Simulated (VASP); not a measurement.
# Ga2H3 (Fm-3m) in VASP: a series of runs

Runs on Ga2H3. Level: PBE. Tasks: single point, relaxation of cell and atoms.

Program: VASP 6.6.1. These are calculated values, not measurements. Logs are shortened: lines on timing, memory, paths and dates and some standing lists are left out, and cuts for length are marked.

## Step 1: The cell of the first run

The structure is cubic, space group Fm-3m (No. 225). The conventional cell has a = 7.629 Å, b = 7.629 Å, c = 7.629 Å, α = 90.00°, β = 90.00°, γ = 90.00°. Ga (site symmetry m-3m) has 6 H at 2.19 Å within 2.9 Å. Ga (site symmetry -43m) has 12 H at 2.71 Å and 8 Ga at 3.30 Å within 3.6 Å. Within 2.2 Å of Ga (site symmetry m-3m) lie 6 H at 1.62 Å. Within 2.2 Å of H (site symmetry 4mm) lie 2 Ga at 1.62 to 2.19 Å.

The cell was generated, and may not be a known phase.

## Step 2: Single point, PBE

Input file INCAR:

```
SYSTEM = Ga2H3
  PREC = Accurate
  ENCUT = 520
  EDIFF = 1E-6
  ISMEAR = 0
  SIGMA = 0.1
  LREAL = .FALSE.
  LASPH = .TRUE.
  NELM = 100
  ALGO = Normal
  ISIF = 2
  LWAVE = .FALSE.
  LCHARG = .FALSE.
  GGA = PE
  NBANDS = 40
```

Input file KPOINTS:

```
Automatic mesh
0
G
  4 4 4
  0 0 0
```

Input file POSCAR:

```
Ga2H3
1.0
    0.0000000000      3.8144925800      3.8144925800
    3.8144925800      0.0000000000      3.8144925800
    3.8144925800      3.8144925800      0.0000000000
Ga H
4 6
Direct
    0.0000000000      0.0000000000      0.0000000000
    0.7500000000      0.7500000000      0.7500000000
    0.2500000000      0.2500000000      0.2500000000
    0.5000000000      0.5000000000      0.5000000000
    0.2870163900      0.7129836100      0.7129836100
    0.7129836100      0.2870163900      0.2870163900
    0.7129836100      0.2870163900      0.7129836100
    0.2870163900      0.7129836100      0.2870163900
    0.7129836100      0.7129836100      0.2870163900
    0.2870163900      0.2870163900      0.7129836100
```

Potentials or basis: VASP PAW PBE potentials, release 64 (Ga_d, H).

On the command line:

```
> cat potpaw_PBE.64/Ga_d/POTCAR potpaw_PBE.64/H/POTCAR > POTCAR
> mpirun -np 1 vasp_std > vasp.out
```

OUTCAR:

```text
SYSTEM = Ga2H3
   PREC = Accurate
   ENCUT = 520
   EDIFF = 1E-6
   ISMEAR = 0
   LREAL = .FALSE.
   LASPH = .TRUE.
   NELM = 100
   ISIF = 2
   GGA = PE

 ion  position               nearest neighbor table
   1  0.000  0.000  0.000-
   2  0.750  0.750  0.750-
   3  0.250  0.250  0.250-
   4  0.500  0.500  0.500-   5 1.62   6 1.62   7 1.62   8 1.62   9 1.62  10 1.62
   5  0.287  0.713  0.713-   4 1.62
   6  0.713  0.287  0.287-   4 1.62
   7  0.713  0.287  0.713-   4 1.62
   8  0.287  0.713  0.287-   4 1.62
   9  0.713  0.713  0.287-   4 1.62
  10  0.287  0.287  0.713-   4 1.62

  LATTYP: Found a face centered cubic cell.
 ALAT       =     7.6289851600

  Lattice vectors:

 A1 = (   0.0000000000,   3.8144925800,   3.8144925800)
 A2 = (   3.8144925800,   0.0000000000,   3.8144925800)
 A3 = (   3.8144925800,   3.8144925800,   0.0000000000)

Analysis of symmetry for initial positions (statically):
=====================================================================
 Subroutine PRICEL returns:
 Original cell was already a primitive cell.

 Routine SETGRP: Setting up the symmetry group for a
 face centered cubic supercell.

 Subroutine GETGRP returns: Found 48 space group operations
 (whereof 48 operations were pure point group operations)
 out of a pool of 48 trial point group operations.

The static configuration has the point symmetry O_h .

Analysis of symmetry for dynamics (positions and initial velocities):
=====================================================================
 Subroutine PRICEL returns:
 Original cell was already a primitive cell.

 Routine SETGRP: Setting up the symmetry group for a
 face centered cubic supercell.

 Subroutine GETGRP returns: Found 48 space group operations
 (whereof 48 operations were pure point group operations)
 out of a pool of 48 trial point group operations.

The dynamic configuration has the point symmetry O_h .

 Subroutine INISYM returns: Found 48 space group operations
 (whereof 48 operations are pure point group operations),
 and found     1 'primitive' translations

----------------------------------------------------------------------------------------

                                     Primitive cell

  volume of cell :     111.0044

  direct lattice vectors                    reciprocal lattice vectors
     0.000000000  3.814492580  3.814492580    -0.131079033  0.131079033  0.131079033
     3.814492580  0.000000000  3.814492580     0.131079033 -0.131079033  0.131079033
     3.814492580  3.814492580  0.000000000     0.131079033  0.131079033 -0.131079033

  length of vectors
     5.394507140  5.394507140  5.394507140     0.227035546  0.227035546  0.227035546

  position of ions in fractional coordinates (direct lattice)
     0.000000000  0.000000000  0.000000000
     0.750000000  0.750000000  0.750000000
     0.250000000  0.250000000  0.250000000
     0.500000000  0.500000000  0.500000000
     0.287016390  0.712983610  0.712983610
     0.712983610  0.287016390  0.287016390
     0.712983610  0.287016390  0.712983610
     0.287016390  0.712983610  0.287016390
     0.712983610  0.712983610  0.287016390
     0.287016390  0.287016390  0.712983610

  ion indices of the primitive-cell ions
   primitive index   ion index
                 1           1
                 2           2
                 3           3
                 4           4
                 5           5
                 6           6
                 7           7
                 8           8
                 9           9
                10          10

----------------------------------------------------------------------------------------

 KPOINTS: Automatic mesh

Automatic generation of k-mesh.
 Grid dimensions read from file:
 generate k-points for:    4    4    4

 Generating k-lattice:

  Cartesian coordinates                     Fractional coordinates (reciprocal lattice)
    -0.032769758  0.032769758  0.032769758     0.250000000  0.000000000  0.000000000
     0.032769758 -0.032769758  0.032769758     0.000000000  0.250000000  0.000000000
     0.032769758  0.032769758 -0.032769758     0.000000000  0.000000000  0.250000000

  Length of vectors
     0.056758886  0.056758886  0.056758886

  Shift w.r.t. Gamma in fractional coordinates (k-lattice)
     0.000000000  0.000000000  0.000000000

 Subroutine IBZKPT returns following result:
 ===========================================

 Found      8 irreducible k-points:

 Following reciprocal coordinates:
            Coordinates               Weight
  0.000000  0.000000  0.000000      1.000000
  0.250000  0.000000  0.000000      8.000000
  0.500000  0.000000  0.000000      4.000000
  0.250000  0.250000  0.000000      6.000000
  0.500000  0.250000  0.000000     24.000000
 -0.250000  0.250000  0.000000     12.000000
  0.500000  0.500000  0.000000      3.000000
 -0.250000  0.500000  0.250000      6.000000
   k-points           NKPTS =      8   k-points in BZ     NKDIM =      8   number of bands    NBANDS=     40
   number of dos      NEDOS =    301   number of ions     NIONS =     10
   total plane-waves  NPLWV =  64000
   dimension x,y,z NGX =    40 NGY =   40 NGZ =   40
   dimension x,y,z NGXF=    80 NGYF=   80 NGZF=   80
   ions per type =               4   6
   NGX,Y,Z   is equivalent  to a cutoff of  12.33, 12.33, 12.33 a.u.
   NGXF,Y,Z  is equivalent  to a cutoff of  24.65, 24.65, 24.65 a.u.
 SYSTEM =  Ga2H3
   PREC   = accura    normal or accurate (medium, high low for compatibility)
   ISTART =      0    job   : 0-new  1-cont  2-samecut
   ICHARG =      2    charge: 1-file 2-atom 10-const
   ISPIN  =      1    spin polarized calculation?
   LNONCOLLINEAR =      F non collinear calculations
   LSORBIT =      F    spin-orbit coupling
   LASPH  =      T    aspherical Exc in radial PAW
   ENCUT  =  520.0 eV  38.22 Ry    6.18 a.u.  10.03 10.03 10.03*2*pi/ulx,y,z
   NELM   =    100;   NELMIN=  2; NELMDL= -5     # of ELM steps
   EDIFF  = 0.1E-05   stopping-criterion for ELM
   LREAL  =      F    real-space projection
   EDIFFG = 0.1E-04   stopping-criterion for IOM
   NSW    =      0    number of steps for IOM
   IBRION =     -1    ionic relax: 0-MD 1-quasi-New 2-CG
   NFREE  =      0    steps in history (QN), initial steepest desc. (CG)
   ISIF   =      2    stress and relaxation
   ISYM   =      2    0-nonsym 1-usesym 2-fastsym
   POTIM  = 0.5000    time-step for ionic-motion
   TEBEG  =    0.0;   TEEND  =   0.0 temperature during run
   PSTRESS=    0.0 pullay stress
   NELECT =      58.0000    total number of electrons
   NUPDOWN=      -1.0000    fix difference up-down
   EMIN   =  10.00;   EMAX   =-10.00  energy-range for DOS
   EFERMI =   0.00;   METHOD = LEGACY
   ISMEAR =     0;   SIGMA  =   0.10  broadening in eV -4-tet -1-fermi 0-gaus
   EFERMI_NEDOS =   21; number of points for ismear=-14 and -15
   IALGO  =     38    algorithm
   IMIX   =      4    mixing-type and parameters
     AMIX     =   0.40;   BMIX     =  1.00
     AMIX_MAG =   1.60;   BMIX_MAG =  1.00
  volume/ion in A,a.u.               =      11.10        74.91
  Fermi-wavevector in a.u.,A,eV,Ry     =   1.318573  2.491741 23.655549  1.738634
  Thomas-Fermi vector in A             =   2.448533
   LORBIT       =      0    0 simple, 1 ext, 2 COOP (PROOUT), +10 PAW based schemes
   GGA     = PE    functional components
   LHFCALC =     F    Hartree Fock is set to
   AEXX    =    0.0000 exact exchange contribution
   IVDW    =     0    specifies the selected vdW correction
   LEPSILON=     F    determine dielectric tensor
   LRPA    =     F    only Hartree local field effects (RPA)
 non-spin polarized calculation
 Gauss-broadening in eV      SIGMA  =   0.10
  energy-cutoff  :      520.00
  volume of cell :      111.00
 maximum number of plane-waves:      3004
   NGX = 21   NGY = 21   NGZ = 21

 number of electron      57.9999941 magnetization

 Free energy of the ion-electron system (eV)
  ---------------------------------------------------
  ext. energy  EPLUGINS =         0.00000000
  ---------------------------------------------------
  free energy    TOTEN  =       -27.33631826 eV

  energy without entropy =      -27.32287146  energy(sigma->0) =      -27.32959486

 E-fermi :   3.9160     XC(G=0):  -9.9958

 val. band max:        3.4375453548   @ k =   0.5000   0.2500   0.0000
 cond. band min:       3.9386036319   @ k =   0.2500   0.0000   0.0000
 fundamental gap:      0.5010582772
 Fermi energy:         3.9160059196

 k-point     1 :       0.0000    0.0000    0.0000
  band No.  band energies     occupation
      1     -11.6759      2.00000
      2     -11.6759      2.00000
      3     -11.6610      2.00000
      4     -11.6610      2.00000
      5     -11.6610      2.00000
      6     -11.6362      2.00000
[... 32 lines left out ...]
     39      13.8870      0.00000
     40      13.9028      0.00000

 k-point     2 :       0.2500    0.0000    0.0000
  band No.  band energies     occupation
      1     -11.6650      2.00000
      2     -11.6650      2.00000
      3     -11.6606      2.00000
      4     -11.6575      2.00000
      5     -11.6575      2.00000
      6     -11.6393      2.00000
[... 32 lines left out ...]
     39      13.3883      0.00000
     40      13.3883      0.00000

 k-point     3 :       0.5000    0.0000    0.0000
  band No.  band energies     occupation
      1     -11.6508      2.00000
      2     -11.6502      2.00000
      3     -11.6502      2.00000
      4     -11.6482      2.00000
      5     -11.6482      2.00000
      6     -11.6466      2.00000
[... 165 lines left out ...]
  band No.  band energies     occupation
      1     -11.6761      2.00000
      2     -11.6605      2.00000
      3     -11.6491      2.00000
      4     -11.6491      2.00000
      5     -11.6489      2.00000
      6     -11.6431      2.00000
[... 32 lines left out ...]
     39      10.4117      0.00000
     40      11.3689      0.00000

 k-point     8 :      -0.2500    0.5000    0.2500
  band No.  band energies     occupation
      1     -11.6607      2.00000
      2     -11.6593      2.00000
      3     -11.6529      2.00000
      4     -11.6529      2.00000
      5     -11.6461      2.00000
      6     -11.6461      2.00000
[... 32 lines left out ...]
     39      11.7610      0.00000
     40      12.4189      0.00000

------------------------ aborting loop because EDIFF is reached ----------------------------------------

  FORCE on cell =-STRESS in cart. coord.  units (eV):
  Direction    XX          YY          ZZ          XY          YZ          ZX
  --------------------------------------------------------------------------------------
  -------------------------------------------------------------------------------------
  Total        4.2914297      4.2914297      4.2914297      0.0000000      0.0000000     -0.0000000
  in kB       61.9401521     61.9401521     61.9401521      0.0000000      0.0000000     -0.0000000
  external PRESSURE =      61.9401521 kB  Pullay stress =       0.0000000 kB

 VOLUME and BASIS-vectors are now :
 -----------------------------------------------------------------------------
  energy-cutoff  :      520.00
  volume of cell :      111.00
      direct lattice vectors                 reciprocal lattice vectors
     0.000000000  3.814492580  3.814492580    -0.131079033  0.131079033  0.131079033
     3.814492580  0.000000000  3.814492580     0.131079033 -0.131079033  0.131079033
     3.814492580  3.814492580  0.000000000     0.131079033  0.131079033 -0.131079033

 POSITION                                       TOTAL-FORCE (eV/Angst)
 -----------------------------------------------------------------------------------
      0.00000      0.00000      0.00000         0.000000      0.000000      0.000000
      5.72174      5.72174      5.72174         0.000000      0.000000      0.000000
      1.90725      1.90725      1.90725        -0.000000     -0.000000     -0.000000
      3.81449      3.81449      3.81449         0.000000      0.000000      0.000000
      5.43934      3.81449      3.81449         1.345184      0.000000      0.000000
      2.18964      3.81449      3.81449        -1.345184      0.000000      0.000000
      3.81449      5.43934      3.81449         0.000000      1.345184      0.000000
      3.81449      2.18964      3.81449         0.000000     -1.345184      0.000000
      3.81449      3.81449      5.43934         0.000000      0.000000      1.345184
      3.81449      3.81449      2.18964         0.000000      0.000000     -1.345184
 -----------------------------------------------------------------------------------
    total drift:                               -0.000000      0.000000      0.000000

  FREE ENERGIE OF THE ION-ELECTRON SYSTEM (eV)
  ---------------------------------------------------
  free  energy   TOTEN  =       -27.3363182631 eV

  energy  without entropy=      -27.3228714625  energy(sigma->0) =      -27.32959486
```

Run time: 22 s. Hardware: 1 thread of Intel Xeon 6975P-C (Granite Rapids), shared host; peak memory 0.24 GiB.

Results:

```
Free energy            : -27.3363 eV
Pressure               : 6.2 GPa
Largest force          : 1.345 eV/Å
Band gap on the k mesh : zero (bands 29 and 30 overlap by 2.17 eV)
```

Forces in eV/Å, atoms in the order of the input:
```
Ga   0.000  0.000  0.000
Ga   0.000  0.000  0.000
Ga   0.000  0.000  0.000
Ga   0.000  0.000  0.000
H    1.345  0.000  0.000
H   -1.345  0.000  0.000
H    0.000  1.345  0.000
H    0.000 -1.345  0.000
H    0.000  0.000  1.345
H    0.000  0.000 -1.345
```

Caveat: the cell stands under pressure; forces of over 1 eV/Å act on the atoms, so gaps and moduli don't describe the material at rest.

## Step 3: Relaxation of cell and atoms, PBE

Input file INCAR:

```
  PREC = Accurate
  ENCUT = 600
  EDIFF = 1E-7
  ISMEAR = 0
  SIGMA = 0.1
  LREAL = False
  LASPH = True
  NELM = 60
  ALGO = Normal
  ISIF = 3
  LWAVE = False
  LCHARG = False
  GGA = PE
  IBRION = 2
  NSW = 90
  EDIFFG = -0.04
```

Input file KPOINTS:

```
Automatic mesh
0
Gamma
  4 4 4
```

POSCAR is that of step 2.

Potentials or basis: VASP PAW PBE potentials, release 64 (Ga_d, H).

On the command line:

```
> cat potpaw_PBE.64/Ga_d/POTCAR potpaw_PBE.64/H/POTCAR > POTCAR
> mpirun -np 1 vasp_std > vasp.out
```

Run time: 2.7 min. Hardware: 1 thread of Intel Xeon 6975P-C (Granite Rapids), shared host; peak memory 0.34 GiB.

It converged, with:

```
Free energy                           : -28.0750 eV
Relaxed volume                        : 11.19 Å³/atom
Relaxed cell                          : a = 5.409 Å, b = 5.409 Å, c = 5.409 Å, α = 60.00°, β = 60.00°, γ = 60.00°
Space group after relaxing (to 0.1 Å) : Pm-3m (No. 221)
Energy gained by relaxing             : 73.6 meV/atom
Ionic steps                           : 8
Pressure after relaxing               : 0.0 GPa
Largest force after relaxing          : 0.005 eV/Å
Band gap on the k mesh                : zero (bands 29 and 30 overlap by 2.72 eV)
```

Forces in eV/Å, atoms in the order of the input:
```
Ga   0.000  0.000  0.000
Ga   0.000  0.000  0.000
Ga   0.000  0.000  0.000
Ga   0.000  0.000  0.000
H    0.005  0.000  0.000
H   -0.005  0.000  0.000
H    0.000  0.005  0.000
H    0.000 -0.005  0.000
H    0.000  0.000  0.005
H    0.000  0.000 -0.005
```

Step by step:
```csv
step,energy change (eV),largest force (eV/Å),pressure (GPa),volume (Å³)
1,0.0000,1.3453,6.10,111.00
2,-0.5023,0.5655,0.65,117.93
3,-0.5799,0.2394,-1.85,122.38
4,-0.6270,0.2194,-1.40,119.99
5,-0.7081,0.1668,0.43,113.03
6,-0.7121,0.1473,1.24,110.74
7,-0.7329,0.0461,0.50,111.45
8,-0.7364,0.0046,0.02,111.92
```

Final structure:
```
Ga H
1.0
     0.00000    3.82490    3.82490
     3.82490    0.00000    3.82490
     3.82490    3.82490    0.00000
Ga H
4 6
Direct
  0.00000 0.00000 0.00000
  0.75000 0.75000 0.75000
  0.25000 0.25000 0.25000
  0.50000 0.50000 0.50000
  0.25605 0.74395 0.74395
  0.74395 0.25605 0.25605
  0.74395 0.25605 0.74395
  0.25605 0.74395 0.25605
  0.74395 0.74395 0.25605
  0.25605 0.25605 0.74395
```

Levels at points of the mesh, in eV from the Fermi level:
```
           k point  band 25  band 26  band 27  band 28  band 29  band 30  band 31  band 32  band 33  band 34
(0.00, 0.00, 0.00)    -4.61    -4.16    -2.86    -2.06    -2.06    -0.73    -0.73    -0.73     0.11     0.11
(0.50, 0.00, 0.00)    -4.63    -4.57    -4.37    -4.37    -0.08     0.38     1.78     1.78     1.81     1.81
(0.50, 0.50, 0.00)    -6.23    -5.37    -1.72    -1.70     1.99     2.34     2.38     2.38     2.95     2.95
```

Caveat: the highest band is partly filled, so the run has too few bands.

The gap in the log of VASP goes by the Fermi energy; the results here count the filled bands.